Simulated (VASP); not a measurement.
# Ca2C (Fm-3m) in VASP: settings compared

The runs below take Ca2C through relaxation of cell and atoms, single point, with PBEsol, LDA, PBE, r2SCAN, HSE06.

Program: VASP 6.6.1. These are calculated values, not measurements. Logs are shortened: lines on timing, memory, paths and dates and some standing lists are left out, and cuts for length are marked.

## Step 1: The cell of the first run

It takes space group Fm-3m (No. 225, cubic). The conventional cell has a = 6.284 Å, b = 6.284 Å, c = 6.284 Å, α = 90.00°, β = 90.00°, γ = 90.00°. Within 3.6 Å of C (site symmetry m-3m) lie 8 Ca at 2.72 Å. Within 3.6 Å of Ca (site symmetry -43m) lie 4 C at 2.72 Å and 6 Ca at 3.14 Å.

## Step 2: Relaxation of cell and atoms, PBEsol

Input file INCAR:

```
ALGO = Normal
EDIFF = 1E-6
EDIFFG = -0.005
ENCUT = 600
GGA = PS
IBRION = 2
ISIF = 3
ISMEAR = -1
LASPH = T
LCHARG = F
LREAL = F
LWAVE = F
NELM = 100
NSW = 80
PREC = Accurate
SIGMA = 0.02
```

Input file KPOINTS:

```
k-points
0
Gamma
  6 6 6
```

Input file POSCAR:

```
Ca2C
1.0
    0.0000000000      3.1417802677      3.1417802677
    3.1417802677      0.0000000000      3.1417802677
    3.1417802677      3.1417802677      0.0000000000
C Ca
1 2
Direct
    0.0000000000      0.0000000000      0.0000000000
    0.2500000000      0.2500000000      0.2500000000
    0.7500000000      0.7500000000      0.7500000000
```

Potentials or basis: VASP PAW PBE potentials, release 64 (C, Ca_sv).

Run with:

```sh
cat potpaw_PBE.64/C/POTCAR potpaw_PBE.64/Ca_sv/POTCAR > POTCAR
mpirun -np 1 vasp_std > vasp.out
```

OUTCAR:

```text
EDIFF = 1E-6
   EDIFFG = -0.005
   ENCUT = 600
   GGA = PS
   IBRION = 2
   ISIF = 3
   ISMEAR = -1
   LASPH = T
   LREAL = F
   NELM = 100
   NSW = 80
   PREC = Accurate

 ion  position               nearest neighbor table
   1  0.000  0.000  0.000-
   2  0.250  0.250  0.250-   3 3.14   3 3.14   3 3.14   3 3.14   3 3.14   3 3.14
   3  0.750  0.750  0.750-   2 3.14   2 3.14   2 3.14   2 3.14   2 3.14   2 3.14

  LATTYP: Found a face centered cubic cell.
 ALAT       =     6.2835605354

  Lattice vectors:

 A1 = (   0.0000000000,   3.1417802677,   3.1417802677)
 A2 = (   3.1417802677,   0.0000000000,   3.1417802677)
 A3 = (   3.1417802677,   3.1417802677,   0.0000000000)

Analysis of symmetry for initial positions (statically):
=====================================================================
 Subroutine PRICEL returns:
 Original cell was already a primitive cell.

 Routine SETGRP: Setting up the symmetry group for a
 face centered cubic supercell.

 Subroutine GETGRP returns: Found 48 space group operations
 (whereof 48 operations were pure point group operations)
 out of a pool of 48 trial point group operations.

The static configuration has the point symmetry O_h .

Analysis of symmetry for dynamics (positions and initial velocities):
=====================================================================
 Subroutine PRICEL returns:
 Original cell was already a primitive cell.

 Routine SETGRP: Setting up the symmetry group for a
 face centered cubic supercell.

 Subroutine GETGRP returns: Found 48 space group operations
 (whereof 48 operations were pure point group operations)
 out of a pool of 48 trial point group operations.

The dynamic configuration has the point symmetry O_h .

 Subroutine INISYM returns: Found 48 space group operations
 (whereof 48 operations are pure point group operations),
 and found     1 'primitive' translations

----------------------------------------------------------------------------------------

                                     Primitive cell

  volume of cell :      62.0237

  direct lattice vectors                    reciprocal lattice vectors
     0.000000000  3.141780268  3.141780268    -0.159145439  0.159145439  0.159145439
     3.141780268  0.000000000  3.141780268     0.159145439 -0.159145439  0.159145439
     3.141780268  3.141780268  0.000000000     0.159145439  0.159145439 -0.159145439

  length of vectors
     4.443148265  4.443148265  4.443148265     0.275647986  0.275647986  0.275647986

  position of ions in fractional coordinates (direct lattice)
     0.000000000  0.000000000  0.000000000
     0.250000000  0.250000000  0.250000000
     0.750000000  0.750000000  0.750000000

  ion indices of the primitive-cell ions
   primitive index   ion index
                 1           1
                 2           2
                 3           3

----------------------------------------------------------------------------------------

 KPOINTS: k-points

Automatic generation of k-mesh.
 Grid dimensions read from file:
 generate k-points for:    6    6    6

 Generating k-lattice:

  Cartesian coordinates                     Fractional coordinates (reciprocal lattice)
    -0.026524240  0.026524240  0.026524240     0.166666667  0.000000000  0.000000000
     0.026524240 -0.026524240  0.026524240     0.000000000  0.166666667  0.000000000
     0.026524240  0.026524240 -0.026524240     0.000000000  0.000000000  0.166666667

  Length of vectors
     0.045941331  0.045941331  0.045941331

  Shift w.r.t. Gamma in fractional coordinates (k-lattice)
     0.000000000  0.000000000  0.000000000

 Subroutine IBZKPT returns following result:
 ===========================================
[... 44 lines left out ...]
   NFREE  =      1    steps in history (QN), initial steepest desc. (CG)
   ISIF   =      3    stress and relaxation
   ISYM   =      2    0-nonsym 1-usesym 2-fastsym
   POTIM  = 0.5000    time-step for ionic-motion
   TEBEG  =    0.0;   TEEND  =   0.0 temperature during run
   PSTRESS=    0.0 pullay stress
   NELECT =      24.0000    total number of electrons
   NUPDOWN=      -1.0000    fix difference up-down
   EMIN   =  10.00;   EMAX   =-10.00  energy-range for DOS
   EFERMI =   0.00;   METHOD = LEGACY
   ISMEAR =    -1;   SIGMA  =   0.02  broadening in eV -4-tet -1-fermi 0-gaus
   EFERMI_NEDOS =   21; number of points for ismear=-14 and -15
   IALGO  =     38    algorithm
   IMIX   =      4    mixing-type and parameters
     AMIX     =   0.40;   BMIX     =  1.00
     AMIX_MAG =   1.60;   BMIX_MAG =  1.00
  volume/ion in A,a.u.               =      20.67       139.52
  Fermi-wavevector in a.u.,A,eV,Ry     =   1.192961  2.254369 19.363200  1.423155
  Thomas-Fermi vector in A             =   2.328986
   LORBIT       =      0    0 simple, 1 ext, 2 COOP (PROOUT), +10 PAW based schemes
   GGA     = PS    functional components
   LHFCALC =     F    Hartree Fock is set to
   AEXX    =    0.0000 exact exchange contribution
   IVDW    =     0    specifies the selected vdW correction
   LEPSILON=     F    determine dielectric tensor
   LRPA    =     F    only Hartree local field effects (RPA)
 conjugate gradient relaxation of ions
 non-spin polarized calculation
  energy-cutoff  :      600.00
  volume of cell :       62.02
 maximum number of plane-waves:      2090
   NGX = 17   NGY = 17   NGZ = 17

--------------------------------------- Ionic step        1  -------------------------------------------

 number of electron      24.0000002 magnetization

 Free energy of the ion-electron system (eV)
  ---------------------------------------------------
  ext. energy  EPLUGINS =         0.00000000
  ---------------------------------------------------
  free energy    TOTEN  =       -12.98055341 eV

  energy without entropy =      -12.98049008  energy(sigma->0) =      -12.98052174

------------------------ aborting loop because EDIFF is reached ----------------------------------------

  FORCE on cell =-STRESS in cart. coord.  units (eV):
  Direction    XX          YY          ZZ          XY          YZ          ZX
  --------------------------------------------------------------------------------------
  -------------------------------------------------------------------------------------
  Total       -0.7033628     -0.7033628     -0.7033628      0.0000000     -0.0000000     -0.0000000
  in kB      -18.1690631    -18.1690631    -18.1690631      0.0000000     -0.0000000     -0.0000000
  external PRESSURE =     -18.1690631 kB  Pullay stress =       0.0000000 kB

 VOLUME and BASIS-vectors are now :
 -----------------------------------------------------------------------------
  energy-cutoff  :      600.00
  volume of cell :       62.02
      direct lattice vectors                 reciprocal lattice vectors
     0.000000000  3.141780268  3.141780268    -0.159145439  0.159145439  0.159145439
     3.141780268  0.000000000  3.141780268     0.159145439 -0.159145439  0.159145439
     3.141780268  3.141780268  0.000000000     0.159145439  0.159145439 -0.159145439

 POSITION                                       TOTAL-FORCE (eV/Angst)
 -----------------------------------------------------------------------------------
      0.00000      0.00000      0.00000         0.000000      0.000000     -0.000000
      1.57089      1.57089      1.57089         0.000000      0.000000      0.000000
      4.71267      4.71267      4.71267        -0.000000     -0.000000     -0.000000
 -----------------------------------------------------------------------------------
    total drift:                                0.000000      0.000000      0.000000

  FREE ENERGIE OF THE ION-ELECTRON SYSTEM (eV)
  ---------------------------------------------------
  free  energy   TOTEN  =       -12.9805534123 eV

  energy  without entropy=      -12.9804900770  energy(sigma->0) =      -12.98052174

--------------------------------------- Ionic step        2  -------------------------------------------

 number of electron      24.0000001 magnetization

 Free energy of the ion-electron system (eV)
  ---------------------------------------------------
  ext. energy  EPLUGINS =         0.00000000
  ---------------------------------------------------
  free energy    TOTEN  =       -12.99264666 eV

  energy without entropy =      -12.99250700  energy(sigma->0) =      -12.99257683

 E-fermi :   3.3509     XC(G=0):  -9.7278

 val. band max:        3.2630309143   @ k =   0.5000   0.5000   0.0000
 cond. band min:       3.4243323522   @ k =   0.5000   0.5000   0.0000
 fundamental gap:      0.1613014379
 Fermi energy:         3.3508584020

 k-point     1 :       0.0000    0.0000    0.0000
  band No.  band energies     occupation
      1     -36.7793      2.00000
      2     -36.5417      2.00000
      3     -18.0394      2.00000
      4     -18.0394      2.00000
      5     -18.0394      2.00000
      6     -17.5662      2.00000
[... 281 lines left out ...]
      3     -18.2500      2.00000
      4     -18.1799      2.00000
      5     -17.9916      2.00000
      6     -17.6675      2.00000
[... 8 lines left out ...]
     15       6.2083      0.00000
     16       7.6546      0.00000

------------------------ aborting loop because EDIFF is reached ----------------------------------------

  FORCE on cell =-STRESS in cart. coord.  units (eV):
  Direction    XX          YY          ZZ          XY          YZ          ZX
  --------------------------------------------------------------------------------------
  -------------------------------------------------------------------------------------
  Total        0.0038792      0.0038792      0.0038792      0.0000000      0.0000000     -0.0000000
  in kB        0.1036858      0.1036858      0.1036858      0.0000000      0.0000000     -0.0000000
  external PRESSURE =       0.1036858 kB  Pullay stress =       0.0000000 kB

 VOLUME and BASIS-vectors are now :
 -----------------------------------------------------------------------------
  energy-cutoff  :      600.00
  volume of cell :       59.94
      direct lattice vectors                 reciprocal lattice vectors
     0.000000000  3.106244548  3.106244548    -0.160966077  0.160966077  0.160966077
     3.106244548 -0.000000000  3.106244548     0.160966077 -0.160966077  0.160966077
     3.106244548  3.106244548 -0.000000000     0.160966077  0.160966077 -0.160966077

 POSITION                                       TOTAL-FORCE (eV/Angst)
 -----------------------------------------------------------------------------------
      3.10624      3.10624      6.21249        -0.000000      0.000000     -0.000000
      1.55312      1.55312      1.55312        -0.000000     -0.000000     -0.000000
      4.65937      4.65937      4.65937         0.000000      0.000000      0.000000
 -----------------------------------------------------------------------------------
    total drift:                                0.000000      0.000000      0.000000

  FREE ENERGIE OF THE ION-ELECTRON SYSTEM (eV)
  ---------------------------------------------------
  free  energy   TOTEN  =       -12.9926466602 eV

  energy  without entropy=      -12.9925070046  energy(sigma->0) =      -12.99257683

 reached required accuracy - stopping structural energy minimisation
```

Wall time 40 s (1 thread of Intel Xeon Platinum 8488C (Sapphire Rapids), shared host); peak memory 0.22 GiB.

What came out:

* Free energy: -12.9926 eV
* Relaxed volume: 19.98 Å³/atom
* Relaxed cell: a = 4.393 Å, b = 4.393 Å, c = 4.393 Å, α = 60.00°, β = 60.00°, γ = 60.00°
* Space group after relaxing (to 0.1 Å): Fm-3m (No. 225)
* Energy gained by relaxing: 4.0 meV/atom
* Ionic steps: 2
* Pressure after relaxing: 0.0 GPa
* Band gap on the k mesh: 0.16 eV

The path:
| step | energy change (eV) | largest force (eV/Å) | pressure (GPa) | volume (Å³) |
| --- | --- | --- | --- | --- |
| 1 | 0.0000 | 0.0000 | -1.82 | 62.02 |
| 2 | -0.0121 | 0.0000 | 0.01 | 59.94 |

Final structure:
```xyz
3
Lattice="0.0000 3.1062 3.1062 3.1062 0.0000 3.1062 3.1062 3.1062 0.0000" Properties=species:S:1:pos:R:3 pbc="T T T"
C     3.1062    3.1062    6.2125
Ca    1.5531    1.5531    1.5531
Ca    4.6594    4.6594    4.6594
```

Caveat: the structure was generated, so it needn't be the stable form of Ca2C; semilocal functionals underestimate gaps, and a narrow one can read as zero; the PAW data sets were made with another functional, which shifts forces and pressure a little. A k mesh can miss the band edges.

[end of part 1 of 3]
